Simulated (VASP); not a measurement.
# MnF6 (P-31m) in VASP: single point with PBE+D3(BJ)+U

Aim: the single point of MnF6 with PBE+D3(BJ)+U.

All numbers are computed with VASP 6.6.1; they aren't measurements. Logs are shortened: lines on timing, memory, paths and dates and some standing lists are left out, and cuts for length are marked.

## 1. The cell of the first run

The structure is trigonal, space group P-31m (No. 162). The conventional cell has a = 4.906 Å, b = 4.906 Å, c = 4.244 Å, α = 90.00°, β = 90.00°, γ = 120.00°. Mn (site symmetry -3m) has 6 F at 1.79 Å within 2.4 Å. F (site symmetry m) has 1 Mn at 1.79 Å within 2.4 Å.

## 2. Single point, PBE+D3(BJ)+U, collinear spin, ferrimagnetic start (atoms taken out, then relaxed in part)

File INCAR:

```
SYSTEM = MnF6
PREC = Accurate ; ENCUT = 700
EDIFF = 1E-6 ; ISMEAR = 0
SIGMA = 0.1 ; LREAL = .FALSE.
LASPH = .TRUE. ; NELM = 200
ALGO = Normal ; ISIF = 2
LWAVE = .FALSE. ; LCHARG = .TRUE.
ISPIN = 2 ; MAGMOM = 2.66 -0.31 -0.31 -0.31 -0.31 -0.31 -0.31
LORBIT = 11 ; LMAXMIX = 4
LDAU = .TRUE. ; LDAUTYPE = 2
LDAUL = 2 -1 ; LDAUU = 3.9 0
LDAUJ = 0 0 ; LDAUPRINT = 1
GGA = PE ; IVDW = 12
LELF = .TRUE. ; LVHAR = .TRUE.
NBANDS = 42 ; GGA_COMPAT = .FALSE.
```

File KPOINTS:

```
Automatic mesh
0
G
  6 6 4
  0 0 0
```

File POSCAR:

```
MnF6
1.0
    4.9056697219      0.0000000000      0.0000000000
   -2.4528348609      4.2484346017      0.0000000000
    0.0000000000      0.0000000000      4.2440728145
Mn F
1 6
Direct
    0.0000000000      0.0000000000      0.0000000000
    0.0000000000      0.7021306520      0.2430888659
    0.0000000000      0.2978693480      0.7569111341
    0.2978693480      0.2978693480      0.2430888659
    0.2978693480      0.0000000000      0.7569111341
    0.7021306520      0.7021306520      0.7569111341
    0.7021306520      0.0000000000      0.2430888659
```

Potentials or basis: VASP PAW PBE potentials, release 64 (Mn_sv, F).

On the command line:

```sh
$ cat potpaw_PBE.64/Mn_sv/POTCAR potpaw_PBE.64/F/POTCAR > POTCAR
$ mpirun -np 1 vasp_std > vasp.out
```

OUTCAR:

```text
SYSTEM = MnF6
   PREC = Accurate
   ENCUT = 700
   EDIFF = 1E-6
   ISMEAR = 0
   LREAL = .FALSE.
   LASPH = .TRUE.
   NELM = 200
   ISIF = 2
   ISPIN = 2
   LORBIT = 11
   GGA = PE
   IVDW = 12
 IVDW          = 12

 ion  position               nearest neighbor table
   1  0.000  0.000  0.000-   2 1.79   3 1.79   4 1.79   6 1.79   5 1.79   7 1.79
   2  0.000  0.702  0.243-   1 1.79
   3  0.000  0.298  0.757-   1 1.79
   4  0.298  0.298  0.243-   1 1.79
   5  0.298  0.000  0.757-   1 1.79
   6  0.702  0.702  0.757-   1 1.79
   7  0.702  0.000  0.243-   1 1.79

  LATTYP: Found a hexagonal cell.
 ALAT       =     4.9056697219
 C/A-ratio  =     0.8651362719

  Lattice vectors:

 A1 = (   4.9056697219,   0.0000000000,   0.0000000000)
 A2 = (  -2.4528348609,   4.2484346017,   0.0000000000)
 A3 = (   0.0000000000,   0.0000000000,   4.2440728145)

Analysis of symmetry for initial positions (statically):
=====================================================================
 Subroutine PRICEL returns:
 Original cell was already a primitive cell.

 Routine SETGRP: Setting up the symmetry group for a
 hexagonal supercell.

 Subroutine GETGRP returns: Found 12 space group operations
 (whereof 12 operations were pure point group operations)
 out of a pool of 24 trial point group operations.

The static configuration has the point symmetry D_3d.

Analysis of symmetry for dynamics (positions and initial velocities):
=====================================================================
 Subroutine PRICEL returns:
 Original cell was already a primitive cell.

 Routine SETGRP: Setting up the symmetry group for a
 hexagonal supercell.

 Subroutine GETGRP returns: Found 12 space group operations
 (whereof 12 operations were pure point group operations)
 out of a pool of 24 trial point group operations.

The dynamic configuration has the point symmetry D_3d.

Analysis of structural, dynamic, and magnetic symmetry:
=====================================================================
 Subroutine PRICEL returns:
 Original cell was already a primitive cell.

 Routine SETGRP: Setting up the symmetry group for a
 hexagonal supercell.

 Subroutine GETGRP returns: Found 12 space group operations
 (whereof 12 operations were pure point group operations)
 out of a pool of 24 trial point group operations.

The overall configuration has the point symmetry D_3d.

 Subroutine INISYM returns: Found 12 space group operations
 (whereof 12 operations are pure point group operations),
 and found     1 'primitive' translations

----------------------------------------------------------------------------------------

                                     Primitive cell

  volume of cell :      88.4525

  direct lattice vectors                    reciprocal lattice vectors
     4.905669722  0.000000000  0.000000000     0.203845766  0.117690408  0.000000000
    -2.452834861  4.248434602  0.000000000     0.000000000  0.235380815  0.000000000
     0.000000000  0.000000000  4.244072814     0.000000000  0.000000000  0.235622725

  length of vectors
     4.905669722  4.905669722  4.244072814     0.235380815  0.235380815  0.235622725

  position of ions in fractional coordinates (direct lattice)
     0.000000000  0.000000000  0.000000000
     1.000000000  0.702130652  0.243088866
     1.000000000  0.297869348  0.756911134
     0.297869348  0.297869348  0.243088866
     0.297869348  0.000000000  0.756911134
     0.702130652  0.702130652  0.756911134
     0.702130652  0.000000000  0.243088866

[... 103 lines left out ...]
  Thomas-Fermi vector in A             =   2.535627
   LORBIT       =     11    0 simple, 1 ext, 2 COOP (PROOUT), +10 PAW based schemes
 LDA+U is selected, type is set to LDAUTYPE =  2
   angular momentum for each species LDAUL =     2   -1
   U (eV)           for each species LDAUU =   3.9  0.0
   J (eV)           for each species LDAUJ =   0.0  0.0
   GGA     = PE    functional components
   LHFCALC =     F    Hartree Fock is set to
   AEXX    =    0.0000 exact exchange contribution
   IVDW    =    12    specifies the selected vdW correction
   LEPSILON=     F    determine dielectric tensor
   LRPA    =     F    only Hartree local field effects (RPA)
 spin polarized calculation
 Gauss-broadening in eV      SIGMA  =   0.10
  energy-cutoff  :      700.00
  volume of cell :       88.45
 maximum number of plane-waves:      3750
   NGX = 21   NGY = 21   NGZ = 19

atom =   1  type =  1  l = 2

 onsite density matrix

spin component  1

  0.6948 -0.1787 -0.0000 -0.0000 -0.0000
 -0.1787  0.5674  0.0000  0.0000 -0.0000
 -0.0000  0.0000  0.7724 -0.0000 -0.0000
 -0.0000  0.0000 -0.0000  0.5674  0.1787
 -0.0000 -0.0000 -0.0000  0.1787  0.6948

spin component  2

  0.1830  0.0847 -0.0000  0.0000  0.0000
  0.0847  0.2449 -0.0000  0.0000  0.0000
 -0.0000 -0.0000  0.1193  0.0000 -0.0000
  0.0000  0.0000  0.0000  0.2449 -0.0847
  0.0000  0.0000 -0.0000 -0.0847  0.1830

 occupancies and eigenvectors

  o =  0.1193  v =  0.0000  0.0000  0.0000  0.0000  0.0000 -0.0000  0.0000 -1.0000 -0.0000 -0.0000      0.0000  0.0000  0.0000  0.0000  0.0000  0.0000  0.0000  0.0000  0.0000  0.0000
  o =  0.1238  v =  0.0000  0.0000  0.0000  0.0000  0.0000  0.7420 -0.5189 -0.0000  0.2433  0.3479      0.0000  0.0000  0.0000  0.0000  0.0000  0.0000  0.0000  0.0000  0.0000  0.0000
  o =  0.1238  v =  0.0000  0.0000  0.0000  0.0000  0.0000 -0.3479  0.2433 -0.0000  0.5189  0.7420      0.0000  0.0000  0.0000  0.0000  0.0000  0.0000  0.0000  0.0000  0.0000  0.0000
  o =  0.3041  v =  0.0000  0.0000  0.0000  0.0000  0.0000 -0.5188 -0.7419  0.0000  0.3482 -0.2435      0.0000  0.0000  0.0000  0.0000  0.0000  0.0000  0.0000  0.0000  0.0000  0.0000
  o =  0.3041  v =  0.0000  0.0000  0.0000  0.0000  0.0000  0.2435  0.3482  0.0000  0.7419 -0.5188      0.0000  0.0000  0.0000  0.0000  0.0000  0.0000  0.0000  0.0000  0.0000  0.0000
  o =  0.4413  v =  0.5217  0.7399  0.0000 -0.3471  0.2448  0.0000  0.0000  0.0000  0.0000  0.0000      0.0000  0.0000  0.0000  0.0000  0.0000  0.0000  0.0000  0.0000  0.0000  0.0000
  o =  0.4413  v =  0.2448  0.3471 -0.0000  0.7399 -0.5217  0.0000  0.0000  0.0000  0.0000  0.0000      0.0000  0.0000  0.0000  0.0000  0.0000  0.0000  0.0000  0.0000  0.0000  0.0000
  o =  0.7724  v =  0.0000 -0.0000  1.0000  0.0000  0.0000  0.0000  0.0000  0.0000  0.0000  0.0000      0.0000  0.0000  0.0000  0.0000  0.0000  0.0000  0.0000  0.0000  0.0000  0.0000
  o =  0.8208  v = -0.7398  0.5217  0.0000 -0.2449 -0.3473  0.0000  0.0000  0.0000  0.0000  0.0000      0.0000  0.0000  0.0000  0.0000  0.0000  0.0000  0.0000  0.0000  0.0000  0.0000
  o =  0.8208  v = -0.3473  0.2449 -0.0000  0.5217  0.7398  0.0000  0.0000  0.0000  0.0000  0.0000      0.0000  0.0000  0.0000  0.0000  0.0000  0.0000  0.0000  0.0000  0.0000  0.0000

 number of electron      57.0000022 magnetization       0.9987505

 Free energy of the ion-electron system (eV)
  ---------------------------------------------------
  ext. energy  EPLUGINS =         0.00000000
  ---------------------------------------------------
  free energy    TOTEN  =       -27.73620542 eV

  energy without entropy =      -27.70319770  energy(sigma->0) =      -27.71970156

 E-fermi :  -2.8030     XC(G=0):  -9.2373

 val. band max:       -2.8050919213   @ k =   0.0000   0.0000   0.5000
 cond. band min:      -2.8019376103   @ k =   0.0000   0.0000   0.0000
 fundamental gap:      0.0031543111
 Fermi energy:        -2.8030150086

 spin component 1

 k-point     1 :       0.0000    0.0000    0.0000
  band No.  band energies     occupation
      1     -84.4500      1.00000
      2     -53.1165      1.00000
      3     -53.0602      1.00000
      4     -53.0602      1.00000
      5     -23.9380      1.00000
      6     -22.9858      1.00000
[... 1021 lines left out ...]
     39      12.6705      0.00000
     40      15.9987      0.00000
 Fermi energy:        -2.8030150086

 spin component 2

 k-point     1 :       0.0000    0.0000    0.0000
  band No.  band energies     occupation
      1     -81.6746      1.00000
      2     -50.4457      1.00000
      3     -50.3366      1.00000
      4     -50.3366      1.00000
      5     -24.2981      1.00000
      6     -23.3606      1.00000
[... 1021 lines left out ...]
     39      12.8508      0.00000
     40      15.9593      0.00000
 [bands above 40 left out]

------------------------ aborting loop because EDIFF is reached ----------------------------------------

 Edisp (eV)   -0.42027

 E8    (eV) :    -0.1227

  FORCE on cell =-STRESS in cart. coord.  units (eV):
  Direction    XX          YY          ZZ          XY          YZ          ZX
  --------------------------------------------------------------------------------------
  -------------------------------------------------------------------------------------
  Total      -0.28466    -0.28466    -0.31361    -0.00000     0.00000     0.00000
  in kB      -5.15613    -5.15613    -5.68058    -0.00000     0.00000     0.00000
  external pressure =       -5.33 kB  Pullay stress =        0.00 kB

 VOLUME and BASIS-vectors are now :
 -----------------------------------------------------------------------------
  energy-cutoff  :      700.00
  volume of cell :       88.45
      direct lattice vectors                 reciprocal lattice vectors
     4.905669722  0.000000000  0.000000000     0.203845766  0.117690408  0.000000000
    -2.452834861  4.248434602  0.000000000     0.000000000  0.235380815  0.000000000
     0.000000000  0.000000000  4.244072814     0.000000000  0.000000000  0.235622725

 POSITION                                       TOTAL-FORCE (eV/Angst)
 -----------------------------------------------------------------------------------
      0.00000      0.00000      0.00000        -0.000000      0.000000     -0.000000
     -1.72221      2.98296      1.03169        -0.001410      0.002443     -0.006285
     -0.73062      1.26548      3.21239         0.001410     -0.002443      0.006285
      0.73062      1.26548      1.03169        -0.001410     -0.002443     -0.006285
      1.46125      0.00000      3.21239        -0.002820      0.000000      0.006285
      1.72221      2.98296      3.21239         0.001410      0.002443      0.006285
      3.44442      0.00000      1.03169         0.002820      0.000000     -0.006285
 -----------------------------------------------------------------------------------
    total drift:                                0.000000     -0.000000      0.000000

  FREE ENERGIE OF THE ION-ELECTRON SYSTEM (eV)
  ---------------------------------------------------
  free  energy   TOTEN  =       -28.1564775846 eV

  energy  without entropy=      -28.1234698666  energy(sigma->0) =      -28.13997373

 total charge

# of ion       s       p       d       tot
------------------------------------------
    1        2.223   6.143   4.248  12.614
    2        1.751   4.231   0.000   5.982
    3        1.751   4.231   0.000   5.982
    4        1.751   4.231   0.000   5.982
    5        1.751   4.231   0.000   5.982
    6        1.751   4.231   0.000   5.982
    7        1.751   4.231   0.000   5.982
--------------------------------------------------
tot         12.728  31.528   4.248  48.504

 magnetization (x)

# of ion       s       p       d       tot
------------------------------------------
    1        0.012   0.014   2.318   2.344
    2       -0.000  -0.213   0.000  -0.214
    3       -0.000  -0.213   0.000  -0.214
    4       -0.000  -0.213   0.000  -0.214
    5       -0.000  -0.213   0.000  -0.214
    6       -0.000  -0.213   0.000  -0.214
    7       -0.000  -0.213   0.000  -0.214
--------------------------------------------------
tot          0.010  -1.266   2.318   1.062
```

It took 18 min on 1 thread of Intel Xeon Platinum 8375C at 2.90GHz (Ice Lake), shared host; peak memory 0.43 GiB.

Results:

```
Free energy                                           : -28.1565 eV
Pressure                                              : -0.5 GPa
Largest force                                         : 0.007 eV/Å
Band gap on the k mesh                                : zero (filled and empty bands overlap)
Net moment                                            : 1.00 μB per cell
Site moments                                          : Mn +2.34; F -0.21 μB
Valence electrons inside the program's atomic spheres : Mn 12.61; F 5.98
Dispersion energy per atom                            : -0.060 eV
```

Forces on the atoms (eV/Å):
```
Mn   0.000  0.000  0.000
F   -0.001  0.002 -0.006
F    0.001 -0.002  0.006
F   -0.001 -0.002 -0.006
F   -0.003  0.000  0.006
F    0.001  0.002  0.006
F    0.003  0.000 -0.006
```

Levels at points of the mesh, in eV from the Fermi level:
Spin up:
```csv
k point,band 26,band 27,band 28,band 29,band 30,band 31,band 32,band 33
"(0.00, 0.00, 0.00)",-0.36,-0.33,-0.33,-0.02,0.00,0.00,3.31,3.31
"(0.50, 0.00, 0.00)",-0.50,-0.49,-0.17,-0.05,0.04,0.39,3.35,3.49
"(0.00, 0.00, 0.50)",-0.49,-0.25,-0.25,0.00,0.12,0.12,3.51,3.51
"(0.50, 0.00, 0.50)",-0.38,-0.38,-0.31,-0.12,-0.07,0.44,3.19,3.40
```
Spin down:
| k point | band 24 | band 25 | band 26 | band 27 | band 28 | band 29 | band 30 | band 31 | band 32 | band 33 |
| --- | --- | --- | --- | --- | --- | --- | --- | --- | --- | --- |
| (0.00, 0.00, 0.00) | -0.85 | -0.73 | -0.73 | -0.62 | -0.62 | 3.22 | 3.50 | 3.50 | 4.69 | 4.69 |
| (0.50, 0.00, 0.00) | -0.97 | -0.90 | -0.81 | -0.76 | -0.32 | 3.25 | 3.40 | 3.52 | 4.72 | 4.84 |
| (0.00, 0.00, 0.50) | -0.92 | -0.72 | -0.72 | -0.64 | -0.64 | 3.32 | 3.43 | 3.43 | 4.85 | 4.85 |
| (0.50, 0.00, 0.50) | -0.89 | -0.78 | -0.74 | -0.73 | -0.60 | 3.35 | 3.42 | 3.42 | 4.59 | 4.77 |

Eigenvalues of the final occupation matrices:
```csv
site,spin,trace,eigenvalues
site 1 d,1,3.30,0.44 0.44 0.77 0.82 0.82
site 1 d,2,0.98,0.12 0.12 0.12 0.30 0.30
```

Caveat: the k points lie up to 0.37 Å⁻¹ apart; the cell differs from its parent crystal (atoms taken out, then relaxed in part); a cell with one magnetic atom can't hold antiferromagnetic order, which such compounds often take. The state reached can hang on the start; a lower one may exist.
